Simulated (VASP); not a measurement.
# InSb (F-43m) in VASP: single point with LDA

Aim: the single point of InSb with LDA.

Program: VASP 6.6.1. These are calculated values, not measurements. Logs are shortened: lines on timing, memory, paths and dates and some standing lists are left out, and cuts for length are marked.

## Step 1: The cell of the first run

Symmetry: F-43m, No. 216, cubic system. Conventional cell: a = 6.576 Å, b = 6.576 Å, c = 6.576 Å, α = 90.00°, β = 90.00°, γ = 90.00°. Within 3.8 Å of In (site symmetry -43m) lie 4 Sb at 2.85 Å. Sb (site symmetry -43m) has 4 In at 2.85 Å within 3.8 Å.

## Step 2: Single point, LDA (35.55 Å³/atom)

INCAR

```
ALGO = Normal
EDIFF = 1E-6
ENCUT = 500
GGA_COMPAT = False
ISIF = 2
ISMEAR = 0
LASPH = True
LCHARG = False
LREAL = False
LWAVE = False
NBANDS = 16
NELM = 120
PREC = Accurate
SIGMA = 0.1
```

KPOINTS

```
k-points
0
Gamma
  12 12 12
```

POSCAR

```
InSb
1.0
    0.0000000000      3.2882122364      3.2882122364
    3.2882122364      0.0000000000      3.2882122364
    3.2882122364      3.2882122364      0.0000000000
In Sb
1 1
Direct
    0.0000000000      0.0000000000      0.0000000000
    0.7500000000      0.7500000000      0.7500000000
```

Potentials or basis: VASP PAW LDA potentials, release 64 (In_d, Sb).

Run with:

```bash
cat potpaw_LDA.64/In_d/POTCAR potpaw_LDA.64/Sb/POTCAR > POTCAR
mpirun -np 1 vasp_std > vasp.out
```

OUTCAR:

```text
EDIFF = 1E-6
   ENCUT = 500
   ISIF = 2
   ISMEAR = 0
   LASPH = True
   LREAL = False
   NELM = 120
   PREC = Accurate

 ion  position               nearest neighbor table
   1  0.000  0.000  0.000-   2 2.85   2 2.85   2 2.85   2 2.85
   2  0.750  0.750  0.750-   1 2.85   1 2.85   1 2.85   1 2.85

  LATTYP: Found a face centered cubic cell.
 ALAT       =     6.5764244728

  Lattice vectors:

 A1 = (   0.0000000000,   3.2882122364,   3.2882122364)
 A2 = (   3.2882122364,   0.0000000000,   3.2882122364)
 A3 = (   3.2882122364,   3.2882122364,   0.0000000000)

Analysis of symmetry for initial positions (statically):
=====================================================================
 Subroutine PRICEL returns:
 Original cell was already a primitive cell.

 Routine SETGRP: Setting up the symmetry group for a
 face centered cubic supercell.

 Subroutine GETGRP returns: Found 24 space group operations
 (whereof 24 operations were pure point group operations)
 out of a pool of 48 trial point group operations.

The static configuration has the point symmetry T_d .

Analysis of symmetry for dynamics (positions and initial velocities):
=====================================================================
 Subroutine PRICEL returns:
 Original cell was already a primitive cell.

 Routine SETGRP: Setting up the symmetry group for a
 face centered cubic supercell.

 Subroutine GETGRP returns: Found 24 space group operations
 (whereof 24 operations were pure point group operations)
 out of a pool of 48 trial point group operations.

The dynamic configuration has the point symmetry T_d .

 Subroutine INISYM returns: Found 24 space group operations
 (whereof 24 operations are pure point group operations),
 and found     1 'primitive' translations

----------------------------------------------------------------------------------------

                                     Primitive cell

  volume of cell :      71.1065

  direct lattice vectors                    reciprocal lattice vectors
     0.000000000  3.288212236  3.288212236    -0.152058311  0.152058311  0.152058311
     3.288212236  0.000000000  3.288212236     0.152058311 -0.152058311  0.152058311
     3.288212236  3.288212236  0.000000000     0.152058311  0.152058311 -0.152058311

  length of vectors
     4.650234341  4.650234341  4.650234341     0.263372721  0.263372721  0.263372721

  position of ions in fractional coordinates (direct lattice)
     0.000000000  0.000000000  0.000000000
     0.750000000  0.750000000  0.750000000

  ion indices of the primitive-cell ions
   primitive index   ion index
                 1           1
                 2           2

----------------------------------------------------------------------------------------

 KPOINTS: k-points

Automatic generation of k-mesh.
 Grid dimensions read from file:
 generate k-points for:   12   12   12

 Generating k-lattice:

  Cartesian coordinates                     Fractional coordinates (reciprocal lattice)
    -0.012671526  0.012671526  0.012671526     0.083333333  0.000000000  0.000000000
     0.012671526 -0.012671526  0.012671526     0.000000000  0.083333333  0.000000000
     0.012671526  0.012671526 -0.012671526     0.000000000  0.000000000  0.083333333

  Length of vectors
     0.021947727  0.021947727  0.021947727

  Shift w.r.t. Gamma in fractional coordinates (k-lattice)
     0.000000000  0.000000000  0.000000000

 Subroutine IBZKPT returns following result:
 ===========================================

 Found     72 irreducible k-points:

 Following reciprocal coordinates:
            Coordinates               Weight
  0.000000  0.000000  0.000000      1.000000
  0.083333  0.000000  0.000000      8.000000
  0.166667  0.000000  0.000000      8.000000
  0.250000  0.000000  0.000000      8.000000
  0.333333  0.000000  0.000000      8.000000
  0.416667  0.000000  0.000000      8.000000
[... 16 lines left out ...]
  0.500000  0.166667  0.000000     24.000000
 -0.416667  0.166667  0.000000     24.000000
 [... further k-points ...]
   k-points           NKPTS =     72   k-points in BZ     NKDIM =     72   number of bands    NBANDS=     16
   number of dos      NEDOS =    301   number of ions     NIONS =      2
   total plane-waves  NPLWV =  46656
   dimension x,y,z NGX =    36 NGY =   36 NGZ =   36
   dimension x,y,z NGXF=    72 NGYF=   72 NGZF=   72
   ions per type =               1   1
   NGX,Y,Z   is equivalent  to a cutoff of  12.87, 12.87, 12.87 a.u.
   NGXF,Y,Z  is equivalent  to a cutoff of  25.74, 25.74, 25.74 a.u.
 SYSTEM =  unknown system
   PREC   = accura    normal or accurate (medium, high low for compatibility)
   ISTART =      0    job   : 0-new  1-cont  2-samecut
   ICHARG =      2    charge: 1-file 2-atom 10-const
   ISPIN  =      1    spin polarized calculation?
   LNONCOLLINEAR =      F non collinear calculations
   LSORBIT =      F    spin-orbit coupling
   LASPH  =      T    aspherical Exc in radial PAW
   ENCUT  =  500.0 eV  36.75 Ry    6.06 a.u.   8.48  8.48  8.48*2*pi/ulx,y,z
   NELM   =    120;   NELMIN=  2; NELMDL= -5     # of ELM steps
   EDIFF  = 0.1E-05   stopping-criterion for ELM
   LREAL  =      F    real-space projection
   EDIFFG = 0.1E-04   stopping-criterion for IOM
   NSW    =      0    number of steps for IOM
   IBRION =     -1    ionic relax: 0-MD 1-quasi-New 2-CG
   NFREE  =      0    steps in history (QN), initial steepest desc. (CG)
   ISIF   =      2    stress and relaxation
   ISYM   =      2    0-nonsym 1-usesym 2-fastsym
   POTIM  = 0.5000    time-step for ionic-motion
   TEBEG  =    0.0;   TEEND  =   0.0 temperature during run
   PSTRESS=    0.0 pullay stress
   NELECT =      18.0000    total number of electrons
   NUPDOWN=      -1.0000    fix difference up-down
   EMIN   =  10.00;   EMAX   =-10.00  energy-range for DOS
   EFERMI =   0.00;   METHOD = LEGACY
   ISMEAR =     0;   SIGMA  =   0.10  broadening in eV -4-tet -1-fermi 0-gaus
   EFERMI_NEDOS =   21; number of points for ismear=-14 and -15
   IALGO  =     38    algorithm
   IMIX   =      4    mixing-type and parameters
     AMIX     =   0.40;   BMIX     =  1.00
     AMIX_MAG =   1.60;   BMIX_MAG =  1.00
  volume/ion in A,a.u.               =      35.55       239.93
  Fermi-wavevector in a.u.,A,eV,Ry     =   1.035609  1.957017 14.592059  1.072486
  Thomas-Fermi vector in A             =   2.169960
   LORBIT       =      0    0 simple, 1 ext, 2 COOP (PROOUT), +10 PAW based schemes
   GGA     = CA    functional components
   LHFCALC =     F    Hartree Fock is set to
   AEXX    =    0.0000 exact exchange contribution
   IVDW    =     0    specifies the selected vdW correction
   LEPSILON=     F    determine dielectric tensor
   LRPA    =     F    only Hartree local field effects (RPA)
 non-spin polarized calculation
 Gauss-broadening in eV      SIGMA  =   0.10
  energy-cutoff  :      500.00
  volume of cell :       71.11
 maximum number of plane-waves:      1828
 NGX is ok and might be reduce to    36

 number of electron      18.0000002 magnetization

 Free energy of the ion-electron system (eV)
  ---------------------------------------------------
  ext. energy  EPLUGINS =         0.00000000
  ---------------------------------------------------
  free energy    TOTEN  =        -8.18798193 eV

  energy without entropy =       -8.18783147  energy(sigma->0) =       -8.18790670

 E-fermi :   4.4811     XC(G=0):  -8.8078

 val. band max:        4.4226529597   @ k =   0.0000   0.0000   0.0000
 cond. band min:       4.7678004395   @ k =   0.5000   0.0000   0.0000
 fundamental gap:      0.3451474798
 Fermi energy:         4.4811380812

 k-point     1 :       0.0000    0.0000    0.0000
  band No.  band energies     occupation
      1     -10.0422      2.00000
      2     -10.0422      2.00000
      3     -10.0422      2.00000
      4      -9.9669      2.00000
      5      -9.9669      2.00000
      6      -6.0748      2.00000
[... 8 lines left out ...]
     15      12.5955      0.00000
     16      12.5955      0.00000

 k-point     2 :       0.0833    0.0000    0.0000
  band No.  band energies     occupation
      1     -10.0450      2.00000
      2     -10.0409      2.00000
      3     -10.0409      2.00000
      4      -9.9670      2.00000
      5      -9.9670      2.00000
      6      -6.0154      2.00000
[... 8 lines left out ...]
     15      12.0884      0.00000
     16      12.0884      0.00000

 k-point     3 :       0.1667    0.0000    0.0000
  band No.  band energies     occupation
      1     -10.0527      2.00000
      2     -10.0376      2.00000
      3     -10.0376      2.00000
      4      -9.9671      2.00000
      5      -9.9671      2.00000
      6      -5.8420      2.00000
[... 8 lines left out ...]
     15      11.6682      0.00000
     16      11.6682      0.00000

 k-point     4 :       0.2500    0.0000    0.0000
  band No.  band energies     occupation
      1     -10.0630      2.00000
      2     -10.0332      2.00000
      3     -10.0332      2.00000
      4      -9.9670      2.00000
      5      -9.9670      2.00000
      6      -5.5719      2.00000
[... 8 lines left out ...]
     15      11.6315      0.00000
     16      11.6315      0.00000

 k-point     5 :       0.3333    0.0000    0.0000
  band No.  band energies     occupation
      1     -10.0733      2.00000
      2     -10.0293      2.00000
      3     -10.0293      2.00000
      4      -9.9665      2.00000
      5      -9.9665      2.00000
      6      -5.2452      2.00000
[... 8 lines left out ...]
     15      12.0427      0.00000
     16      12.0427      0.00000

 k-point     6 :       0.4167    0.0000    0.0000
  band No.  band energies     occupation
      1     -10.0807      2.00000
      2     -10.0268      2.00000
      3     -10.0268      2.00000
      4      -9.9658      2.00000
      5      -9.9658      2.00000
      6      -4.9465      2.00000
[... 8 lines left out ...]
     15      12.7937      0.00000
     16      12.7937      0.00000

 k-point     7 :       0.5000    0.0000    0.0000
  band No.  band energies     occupation
      1     -10.0834      2.00000
      2     -10.0259      2.00000
      3     -10.0259      2.00000
      4      -9.9654      2.00000
      5      -9.9654      2.00000
      6      -4.8170      2.00000
[... 8 lines left out ...]
     15      13.4077      0.00000
     16      13.4077      0.00000

 k-point     8 :       0.0833    0.0833    0.0000
  band No.  band energies     occupation
      1     -10.0474      2.00000
      2     -10.0398      2.00000
      3     -10.0398      2.00000
      4      -9.9677      2.00000
      5      -9.9663      2.00000
      6      -5.9955      2.00000
[... 8 lines left out ...]
     15      11.4911      0.00000
     16      12.6634      0.00000

 k-point     9 :       0.1667    0.0833    0.0000
  band No.  band energies     occupation
      1     -10.0540      2.00000
      2     -10.0370      2.00000
      3     -10.0364      2.00000
      4      -9.9686      2.00000
      5      -9.9659      2.00000
      6      -5.8597      2.00000
[... 8 lines left out ...]
     15      11.1750      0.00000
     16      12.3408      0.00000
[... 172 lines left out ...]
 k-point    19 :       0.1667    0.1667    0.0000
  band No.  band energies     occupation
      1     -10.0611      2.00000
      2     -10.0329      2.00000
      3     -10.0329      2.00000
      4      -9.9703      2.00000
      5      -9.9649      2.00000
      6      -5.7628      2.00000
[... 8 lines left out ...]
     15      11.5493      0.00000
     16      12.8663      0.00000

 k-point    20 :       0.2500    0.1667    0.0000
  band No.  band energies     occupation
      1     -10.0699      2.00000
      2     -10.0290      2.00000
      3     -10.0284      2.00000
      4      -9.9718      2.00000
      5      -9.9641      2.00000
      6      -5.5599      2.00000
[... 8 lines left out ...]
     15      12.2362      0.00000
     16      12.8027      0.00000

 k-point    21 :       0.3333    0.1667    0.0000
  band No.  band energies     occupation
      1     -10.0783      2.00000
      2     -10.0257      2.00000
      3     -10.0241      2.00000
      4      -9.9723      2.00000
      5      -9.9636      2.00000
      6      -5.2743      2.00000
[... 8 lines left out ...]
     15      12.5367      0.00000
     16      12.9621      0.00000

 k-point    22 :       0.4167    0.1667    0.0000
  band No.  band energies     occupation
      1     -10.0850      2.00000
      2     -10.0236      2.00000
      3     -10.0212      2.00000
      4      -9.9717      2.00000
      5      -9.9636      2.00000
      6      -4.9577      2.00000
[... 8 lines left out ...]
     15      12.7610      0.00000
     16      13.4795      0.00000

 k-point    23 :       0.5000    0.1667    0.0000
  band No.  band energies     occupation
      1     -10.0886      2.00000
      2     -10.0225      2.00000
      3     -10.0201      2.00000
      4      -9.9700      2.00000
      5      -9.9643      2.00000
      6      -4.7126      2.00000
[... 8 lines left out ...]
     15      13.1445      0.00000
     16      13.4964      0.00000

 k-point    24 :      -0.4167    0.1667    0.0000
  band No.  band energies     occupation
      1     -10.0882      2.00000
      2     -10.0225      2.00000
      3     -10.0209      2.00000
      4      -9.9682      2.00000
      5      -9.9659      2.00000
      6      -4.6745      2.00000
[... 8 lines left out ...]
     15      12.5172      0.00000
     16      12.7850      0.00000

 [... further k-points ...]
[... 5 lines left out ...]
  --------------------------------------------------------------------------------------
  -------------------------------------------------------------------------------------
  Total       -1.0201035     -1.0201035     -1.0201035     -0.0000000     -0.0000000      0.0000000
  in kB      -22.9850430    -22.9850430    -22.9850430     -0.0000000     -0.0000000      0.0000000
  external PRESSURE =     -22.9850430 kB  Pullay stress =       0.0000000 kB

 VOLUME and BASIS-vectors are now :
 -----------------------------------------------------------------------------
  energy-cutoff  :      500.00
  volume of cell :       71.11
      direct lattice vectors                 reciprocal lattice vectors
     0.000000000  3.288212236  3.288212236    -0.152058311  0.152058311  0.152058311
     3.288212236  0.000000000  3.288212236     0.152058311 -0.152058311  0.152058311
     3.288212236  3.288212236  0.000000000     0.152058311  0.152058311 -0.152058311

 POSITION                                       TOTAL-FORCE (eV/Angst)
 -----------------------------------------------------------------------------------
      0.00000      0.00000      0.00000        -0.000000     -0.000000      0.000000
      4.93232      4.93232      4.93232         0.000000      0.000000     -0.000000
 -----------------------------------------------------------------------------------
    total drift:                                0.000000      0.000000      0.000000

  FREE ENERGIE OF THE ION-ELECTRON SYSTEM (eV)
  ---------------------------------------------------
  free  energy   TOTEN  =        -8.1879819298 eV

  energy  without entropy=       -8.1878314744  energy(sigma->0) =       -8.18790670
```

It took 65 s on 1 thread of Intel Xeon 8481C, shared host; peak memory 0.23 GiB.

What came out:

```yaml
Free_energy: -8.1880 eV
Pressure: -2.3 GPa
Band_gap_on_the_k_mesh: zero (filled and empty bands touch)
```

Caveat: semilocal functionals underestimate gaps, and a narrow one can read as zero; spin-orbit coupling is left out, which moves the levels of the heavy elements.

The gap in the log of VASP goes by the Fermi energy; the results here count the filled bands.